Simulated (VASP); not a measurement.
# TlH3 (R-3c) in VASP: single point with PBE

Aim: the single point of TlH3 with PBE.

Program: VASP 6.6.1. These are calculated values, not measurements. Logs are shortened: lines on timing, memory, paths and dates and some standing lists are left out, and cuts for length are marked.

### Step 1. The cell of the first run

The structure is trigonal, space group R-3c (No. 167). Conventional cell: a = 5.078 Å, b = 5.078 Å, c = 13.472 Å, α = 90.00°, β = 90.00°, γ = 120.00°. Tl (site symmetry -3) has 6 H at 1.96 Å within 2.6 Å. H (site symmetry 2) has 2 Tl at 1.96 Å within 2.6 Å.

### Step 2. Single point, PBE

INCAR

```
ALGO     = Normal         # electronic algorithm
EDIFF    = 1E-6           # SCF threshold, eV
ENCUT    = 500            # plane-wave cutoff, eV
GGA      = PE             # functional
GGA_COMPAT= False        
ISIF     = 2              # what is computed and relaxed
ISMEAR   = -1             # smearing method
LASPH    = True           # aspherical terms in the spheres
LCHARG   = False          # write CHGCAR
LREAL    = False          # projectors in reciprocal space
LWAVE    = False          # write WAVECAR
NBANDS   = 26             # bands
NELM     = 120            # most SCF steps
PREC     = Accurate       # precision mode
SIGMA    = 0.1            # smearing width, eV
```

KPOINTS

```
k-points
0
Gamma
  8 8 8
```

POSCAR

```
TlH3
1.0
    2.5390680000      4.3977870000      0.0000000000
   -2.5390680000      4.3977870000      0.0000000000
    0.0000000000     -2.9318580000      4.4906580000
Tl H
2 6
Direct
    0.0000000000      0.0000000000      0.0000000000
    0.5000000000      0.5000000000      0.5000000000
    0.8780000000      0.6220000000      0.7500000000
    0.2500000000      0.8780000000      0.7500000000
    0.6220000000      0.2500000000      0.7500000000
    0.1220000000      0.3780000000      0.2500000000
    0.7500000000      0.1220000000      0.2500000000
    0.3780000000      0.7500000000      0.2500000000
```

Potentials or basis: VASP PAW PBE potentials, release 64 (Tl_d, H).

Run with:

```console
$ cat potpaw_PBE.64/Tl_d/POTCAR potpaw_PBE.64/H/POTCAR > POTCAR
$ mpirun -np 1 vasp_std > vasp.out
```

OUTCAR:

```text
EDIFF = 1E-6
   ENCUT = 500
   GGA = PE
   ISIF = 2
   ISMEAR = -1
   LASPH = True
   LREAL = False
   NELM = 120
   PREC = Accurate

 ion  position               nearest neighbor table
   1  0.000  0.000  0.000-   3 1.96   6 1.96   4 1.96   7 1.96   5 1.96   8 1.96   2 3.69   2 3.69
                             2 3.69   2 3.69   2 3.69   2 3.69
   2  0.500  0.500  0.500-   3 1.96   6 1.96   5 1.96   8 1.96   7 1.96   4 1.96   1 3.69   1 3.69
                             1 3.69   1 3.69   1 3.69   1 3.69
   3  0.878  0.622  0.750-   1 1.96   2 1.96
   4  0.250  0.878  0.750-   1 1.96   2 1.96
   5  0.622  0.250  0.750-   2 1.96   1 1.96
   6  0.122  0.378  0.250-   1 1.96   2 1.96
   7  0.750  0.122  0.250-   1 1.96   2 1.96
   8  0.378  0.750  0.250-   2 1.96   1 1.96

  LATTYP: Found a trigonal (rhomboedric) cell.
 ALAT       =     5.3630050731
 COS(alpha) =     0.5517067040

  Lattice vectors:

 A1 = (   2.5390680000,   1.4659290000,   4.4906580000)
 A2 = (  -2.5390680000,   1.4659290000,   4.4906580000)
 A3 = (   0.0000000000,  -2.9318580000,   4.4906580000)

Analysis of symmetry for initial positions (statically):
=====================================================================
 Subroutine PRICEL returns:
 Original cell was already a primitive cell.

 Routine SETGRP: Setting up the symmetry group for a
 trigonal (rhombohedral) supercell.

 Subroutine GETGRP returns: Found 12 space group operations
 (whereof  6 operations were pure point group operations)
 out of a pool of 12 trial point group operations.

The static configuration has the point symmetry S_6 .
 The point group associated with its full space group is D_3d.

Analysis of symmetry for dynamics (positions and initial velocities):
=====================================================================
 Subroutine PRICEL returns:
 Original cell was already a primitive cell.

 Routine SETGRP: Setting up the symmetry group for a
 trigonal (rhombohedral) supercell.

 Subroutine GETGRP returns: Found 12 space group operations
 (whereof  6 operations were pure point group operations)
 out of a pool of 12 trial point group operations.

The dynamic configuration has the point symmetry S_6 .
 The point group associated with its full space group is D_3d.

 Subroutine INISYM returns: Found 12 space group operations
 (whereof  6 operations are pure point group operations),
 and found     1 'primitive' translations

----------------------------------------------------------------------------------------

                                     Primitive cell

  volume of cell :     100.2879

  direct lattice vectors                    reciprocal lattice vectors
     2.539068000  4.397787000  0.000000000     0.196922650  0.113693546  0.074228172
    -2.539068000  4.397787000  0.000000000    -0.196922650  0.113693546  0.074228172
     0.000000000 -2.931858000  4.490658000     0.000000000  0.000000000  0.222684515

  length of vectors
     5.078129262  5.078129262  5.363002947     0.239195682  0.239195682  0.222684515

  position of ions in fractional coordinates (direct lattice)
     0.000000000  0.000000000  0.000000000
     0.500000000  0.500000000  0.500000000
     0.878000000  0.622000000  0.750000000
     0.250000000  0.878000000  0.750000000
     0.622000000  0.250000000  0.750000000
     0.122000000  0.378000000  0.250000000
     0.750000000  0.122000000  0.250000000
     0.378000000  0.750000000  0.250000000

  ion indices of the primitive-cell ions
   primitive index   ion index
                 1           1
                 2           2
                 3           3
                 4           4
                 5           5
                 6           6
                 7           7
                 8           8

----------------------------------------------------------------------------------------

 KPOINTS: k-points

Automatic generation of k-mesh.
 Grid dimensions read from file:
 generate k-points for:    8    8    8

 Generating k-lattice:

  Cartesian coordinates                     Fractional coordinates (reciprocal lattice)
     0.024615331  0.014211693  0.009278521     0.125000000  0.000000000  0.000000000
    -0.024615331  0.014211693  0.009278521     0.000000000  0.125000000  0.000000000
     0.000000000  0.000000000  0.027835564     0.000000000  0.000000000  0.125000000

  Length of vectors
     0.029899460  0.029899460  0.027835564

  Shift w.r.t. Gamma in fractional coordinates (k-lattice)
     0.000000000  0.000000000  0.000000000

 Subroutine IBZKPT returns following result:
 ===========================================

 Found     65 irreducible k-points:

 Following reciprocal coordinates:
            Coordinates               Weight
  0.000000  0.000000  0.000000      1.000000
  0.125000 -0.000000 -0.000000      6.000000
  0.250000 -0.000000 -0.000000      6.000000
  0.375000 -0.000000 -0.000000      6.000000
  0.500000 -0.000000 -0.000000      3.000000
  0.125000  0.125000  0.000000      6.000000
[... 16 lines left out ...]
  0.125000 -0.000000  0.125000      6.000000
  0.250000 -0.000000  0.125000      6.000000
 [... further k-points ...]
   k-points           NKPTS =     65   k-points in BZ     NKDIM =     65   number of bands    NBANDS=     26
   number of dos      NEDOS =    301   number of ions     NIONS =      8
   total plane-waves  NPLWV =  64000
   dimension x,y,z NGX =    40 NGY =   40 NGZ =   40
   dimension x,y,z NGXF=    80 NGYF=   80 NGZF=   80
   ions per type =               2   6
   NGX,Y,Z   is equivalent  to a cutoff of  13.10, 13.10, 12.40 a.u.
   NGXF,Y,Z  is equivalent  to a cutoff of  26.19, 26.19, 24.80 a.u.
 SYSTEM =  unknown system
   PREC   = accura    normal or accurate (medium, high low for compatibility)
   ISTART =      0    job   : 0-new  1-cont  2-samecut
   ICHARG =      2    charge: 1-file 2-atom 10-const
   ISPIN  =      1    spin polarized calculation?
   LNONCOLLINEAR =      F non collinear calculations
   LSORBIT =      F    spin-orbit coupling
   LASPH  =      T    aspherical Exc in radial PAW
   ENCUT  =  500.0 eV  36.75 Ry    6.06 a.u.   9.26  9.26  9.78*2*pi/ulx,y,z
   NELM   =    120;   NELMIN=  2; NELMDL= -5     # of ELM steps
   EDIFF  = 0.1E-05   stopping-criterion for ELM
   LREAL  =      F    real-space projection
   EDIFFG = 0.1E-04   stopping-criterion for IOM
   NSW    =      0    number of steps for IOM
   IBRION =     -1    ionic relax: 0-MD 1-quasi-New 2-CG
   NFREE  =      0    steps in history (QN), initial steepest desc. (CG)
   ISIF   =      2    stress and relaxation
   ISYM   =      2    0-nonsym 1-usesym 2-fastsym
   POTIM  = 0.5000    time-step for ionic-motion
   TEBEG  =    0.0;   TEEND  =   0.0 temperature during run
   PSTRESS=    0.0 pullay stress
   NELECT =      32.0000    total number of electrons
   NUPDOWN=      -1.0000    fix difference up-down
   EMIN   =  10.00;   EMAX   =-10.00  energy-range for DOS
   EFERMI =   0.00;   METHOD = LEGACY
   ISMEAR =    -1;   SIGMA  =   0.10  broadening in eV -4-tet -1-fermi 0-gaus
   EFERMI_NEDOS =   21; number of points for ismear=-14 and -15
   IALGO  =     38    algorithm
   IMIX   =      4    mixing-type and parameters
     AMIX     =   0.40;   BMIX     =  1.00
     AMIX_MAG =   1.60;   BMIX_MAG =  1.00
  volume/ion in A,a.u.               =      12.54        84.60
  Fermi-wavevector in a.u.,A,eV,Ry     =   1.118687  2.114012 17.027160  1.251461
  Thomas-Fermi vector in A             =   2.255320
   LORBIT       =      0    0 simple, 1 ext, 2 COOP (PROOUT), +10 PAW based schemes
   GGA     = PE    functional components
   LHFCALC =     F    Hartree Fock is set to
   AEXX    =    0.0000 exact exchange contribution
   IVDW    =     0    specifies the selected vdW correction
   LEPSILON=     F    determine dielectric tensor
   LRPA    =     F    only Hartree local field effects (RPA)
 non-spin polarized calculation
  energy-cutoff  :      500.00
  volume of cell :      100.29
 maximum number of plane-waves:      2573
 NGX is ok and might be reduce to    40

 number of electron      32.0000002 magnetization

 Free energy of the ion-electron system (eV)
  ---------------------------------------------------
  ext. energy  EPLUGINS =         0.00000000
  ---------------------------------------------------
  free energy    TOTEN  =       -19.82918543 eV

  energy without entropy =      -19.78171979  energy(sigma->0) =      -19.80545261

 E-fermi :   2.4681     XC(G=0):  -8.6002

 val. band max:        2.4575920894   @ k =  -0.3750   0.0000   0.1250
 cond. band min:       2.4696259598   @ k =  -0.3750  -0.3750   0.1250
 fundamental gap:      0.0120338704
 Fermi energy:         2.4681146031

 k-point     1 :       0.0000    0.0000    0.0000
  band No.  band energies     occupation
      1      -9.6062      2.00000
      2      -9.6062      2.00000
      3      -8.8717      2.00000
      4      -8.8717      2.00000
      5      -8.8465      2.00000
      6      -8.7321      2.00000
[... 18 lines left out ...]
     25       9.4823      0.00000
     26      14.3673      0.00000

 k-point     2 :       0.1250   -0.0000   -0.0000
  band No.  band energies     occupation
      1      -9.5782      2.00000
      2      -9.5777      2.00000
      3      -8.8641      2.00000
      4      -8.8629      2.00000
      5      -8.8366      2.00000
      6      -8.7622      2.00000
[... 18 lines left out ...]
     25      10.3119      0.00000
     26      13.6534      0.00000

 k-point     3 :       0.2500   -0.0000   -0.0000
  band No.  band energies     occupation
      1      -9.4962      2.00000
      2      -9.4946      2.00000
      3      -8.8811      2.00000
      4      -8.8788      2.00000
      5      -8.8210      2.00000
      6      -8.8143      2.00000
[... 18 lines left out ...]
     25      11.6358      0.00000
     26      12.1754      0.00000

 k-point     4 :       0.3750   -0.0000   -0.0000
  band No.  band energies     occupation
      1      -9.3668      2.00000
      2      -9.3644      2.00000
      3      -9.0279      2.00000
      4      -9.0253      2.00000
      5      -8.7879      2.00000
      6      -8.7789      2.00000
[... 18 lines left out ...]
     25      11.7633      0.00000
     26      12.6028      0.00000

 k-point     5 :       0.5000   -0.0000   -0.0000
  band No.  band energies     occupation
      1      -9.2101      2.00000
      2      -9.2101      2.00000
      3      -9.1930      2.00000
      4      -9.1930      2.00000
      5      -8.7404      2.00000
      6      -8.7404      2.00000
[... 18 lines left out ...]
     25      12.6734      0.00000
     26      12.6734      0.00000

 k-point     6 :       0.1250    0.1250    0.0000
  band No.  band energies     occupation
      1      -9.6026      2.00000
      2      -9.5385      2.00000
      3      -8.8769      2.00000
      4      -8.8490      2.00000
      5      -8.8334      2.00000
      6      -8.8086      2.00000
[... 427 lines left out ...]
 k-point    21 :       0.5000    0.5000    0.0000
  band No.  band energies     occupation
      1      -9.5833      2.00000
      2      -9.3925      2.00000
      3      -9.1952      2.00000
      4      -8.8778      2.00000
      5      -8.7720      2.00000
      6      -8.7526      2.00000
[... 18 lines left out ...]
     25      11.6232      0.00000
     26      13.0741      0.00000

 k-point    22 :       0.0000    0.0000    0.1250
  band No.  band energies     occupation
      1      -9.5770      2.00000
      2      -9.5769      2.00000
      3      -8.8618      2.00000
      4      -8.8618      2.00000
      5      -8.8380      2.00000
      6      -8.7630      2.00000
[... 18 lines left out ...]
     25       9.6907      0.00000
     26      13.8767      0.00000

 k-point    23 :       0.1250   -0.0000    0.1250
  band No.  band energies     occupation
      1      -9.5668      2.00000
      2      -9.4977      2.00000
      3      -8.8800      2.00000
      4      -8.8423      2.00000
      5      -8.8345      2.00000
      6      -8.8189      2.00000
[... 18 lines left out ...]
     25      10.9126      0.00000
     26      12.3832      0.00000

 k-point    24 :       0.2500   -0.0000    0.1250
  band No.  band energies     occupation
      1      -9.5077      2.00000
      2      -9.3713      2.00000
      3      -9.0205      2.00000
      4      -8.8646      2.00000
      5      -8.8210      2.00000
      6      -8.8053      2.00000
[... 18 lines left out ...]
     25      11.9216      0.00000
     26      12.2550      0.00000

 [... further k-points ...]
[... 5 lines left out ...]
  --------------------------------------------------------------------------------------
  -------------------------------------------------------------------------------------
  Total        1.7597798      1.7597736      2.4865201      0.0000000      0.0000000      0.0000000
  in kB       28.1138563     28.1137568     39.7240999      0.0000000      0.0000000      0.0000000
  external PRESSURE =      31.9839043 kB  Pullay stress =       0.0000000 kB

 VOLUME and BASIS-vectors are now :
 -----------------------------------------------------------------------------
  energy-cutoff  :      500.00
  volume of cell :      100.29
      direct lattice vectors                 reciprocal lattice vectors
     2.539068000  4.397787000  0.000000000     0.196922650  0.113693546  0.074228172
    -2.539068000  4.397787000  0.000000000    -0.196922650  0.113693546  0.074228172
     0.000000000 -2.931858000  4.490658000     0.000000000  0.000000000  0.222684515

 POSITION                                       TOTAL-FORCE (eV/Angst)
 -----------------------------------------------------------------------------------
      0.00000      0.00000      0.00000         0.000000      0.000000      0.000000
      0.00000      2.93186      2.24533        -0.000000      0.000000      0.000000
      0.65000      4.39779      3.36799        -0.036789     -0.000000     -0.000000
     -1.59453      2.76181      3.36799         0.018394     -0.031860     -0.000000
      0.94453      1.63598      3.36799         0.018394      0.031860     -0.000000
     -0.65000      1.46593      1.12266         0.036789     -0.000000      0.000000
      1.59453      3.10191      1.12266        -0.018394      0.031860      0.000000
     -0.94453      4.22774      1.12266        -0.018394     -0.031860      0.000000
 -----------------------------------------------------------------------------------
    total drift:                               -0.000000      0.000000     -0.000000

  FREE ENERGIE OF THE ION-ELECTRON SYSTEM (eV)
  ---------------------------------------------------
  free  energy   TOTEN  =       -19.8291854338 eV

  energy  without entropy=      -19.7817197912  energy(sigma->0) =      -19.80545261
```

Wall time 2.7 min (1 thread of Intel Xeon 8481C, shared host); peak memory 0.32 GiB.

Results:

* Free energy: -19.8292 eV
* Pressure: 3.2 GPa
* Largest force: 0.037 eV/Å
* Band gap on the k mesh: zero (bands 16 and 17 overlap by 1.01 eV)

Forces on the atoms (eV/Å):
```
Tl   0.000  0.000  0.000
Tl   0.000  0.000  0.000
H   -0.037  0.000  0.000
H    0.018 -0.032  0.000
H    0.018  0.032  0.000
H    0.037  0.000  0.000
H   -0.018  0.032  0.000
H   -0.018 -0.032  0.000
```

Levels at points of the mesh, in eV from the Fermi level:
| k point | band 12 | band 13 | band 14 | band 15 | band 16 | band 17 | band 18 | band 19 | band 20 | band 21 |
| --- | --- | --- | --- | --- | --- | --- | --- | --- | --- | --- |
| (0.00, 0.00, 0.00) | -3.98 | -3.66 | -3.58 | -3.58 | 0.37 | 0.37 | 3.55 | 3.55 | 4.59 | 5.60 |
| (0.50, 0.00, 0.00) | -8.19 | -2.40 | -2.40 | -2.20 | -2.20 | 0.62 | 0.62 | 5.58 | 5.58 | 7.36 |
| (0.50, 0.50, 0.00) | -6.16 | -5.25 | -4.41 | -4.36 | 0.32 | 3.81 | 4.91 | 5.00 | 5.91 | 6.04 |
| (0.00, 0.00, 0.50) | -8.35 | -2.11 | -2.11 | -2.11 | -2.11 | 0.95 | 0.95 | 6.68 | 6.68 | 6.68 |

Caveat: the cell stands under pressure; spin-orbit coupling is left out, which moves the levels of the heavy elements.
